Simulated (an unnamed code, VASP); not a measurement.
**One calculation of Te2Mo, two programs**

```
Te Mo
1.0
     3.84738    0.00000    0.00000
    -1.92369    3.33193    0.00000
     0.00000    0.00000   22.75174
Te Mo
4 2
Direct
  0.33333 0.66667 0.07653
  0.66667 0.33333 0.77876
  0.66667 0.33333 0.92347
  0.33333 0.66667 0.22124
  0.33333 0.66667 0.85107
  0.66667 0.33333 0.14893
```

Change from the starting cell: strain +0.080 along x and y, -0.080 along z, atoms carried along.

Alike in both runs: task single point; functional r2SCAN; k mesh 12 × 12 × 2; occupations gaussian, width 0.05 eV; no spin polarisation.

```csv
,VASP,unnamed code
version,VASP 6.6.1,unnamed code
potentials or method,"VASP PAW PBE potentials, release 64 (Te, Mo_sv)","scalar-relativistic, plane waves, PAW"
plane-wave cutoff (eV),520,500
valence electrons in the cell,52,92
```

```tsv
	VASP	unnamed code	unnamed code less VASP
gap on the k mesh at the Fermi level (eV)	none	none	-
rms of the force components (eV/Å)	0.345	0.329	-0.0152
```

VASP's potentials were made for PBE, not for r2SCAN. Atom by atom the forces differ by 0.015 eV/Å (rms over components). A gap of «none» marks a metal or a gap that the smearing closes. VASP's potentials hold 52 valence electrons a cell and the unnamed code's 92, so a difference there can come from the potentials and not from the codes.

Neither program's run includes spin-orbit coupling.

How long it took:

- unnamed code: 34 s of wall time on 2 threads of an Arm Neoverse V2, started by `dft run input.yaml --threads 2 --pin off --max-ram 5120MiB --backend cpu --events-out ev --progress --plain --runs-dir out`.

Each run was timed once on a host shared with other jobs, which can slow it. A time includes anything else that the run computed. The unnamed code was a development build.
